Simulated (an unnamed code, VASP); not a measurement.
**TaF3 in VASP and in the unnamed code**

```xyz
4
Lattice="3.9012 0.0000 0.0000 0.0000 3.9012 0.0000 0.0000 0.0000 3.9012" Properties=species:S:1:pos:R:3 pbc="T T T"
Ta   -0.0077    0.0007    0.0031
F     1.9970    0.0047    0.0057
F    -0.0248    1.9248   -0.0358
F     0.0519    0.0145    1.9510
```

Alike in both runs: task single point; functional PBE; k mesh 3 × 3 × 3; no spin polarisation.

|  | VASP | unnamed code |
| --- | --- | --- |
| version | VASP 6.6.1 | unnamed code |
| potentials or method | VASP PAW PBE potentials, release 64 (Ta_pv, F) | plane waves, PAW |
| plane-wave cutoff (eV) | 600 | 420 |
| occupations | fermi-dirac, width 0.1 eV | fermi-dirac |
| valence electrons in the cell | 32 | 34 |

The unnamed code gave:

- rms of the force components (eV/Å): 0.885

Estimate VASP's values.

rms of the force components (eV/Å): 0.925.

Atom by atom the forces differ by 0.040 eV/Å (rms over components). VASP's potentials hold 32 valence electrons a cell and the unnamed code's 34, so a difference there can come from the potentials and not from the codes.

The k mesh is coarse, so the values compare programs but aren't converged. Spin-orbit coupling is off throughout.
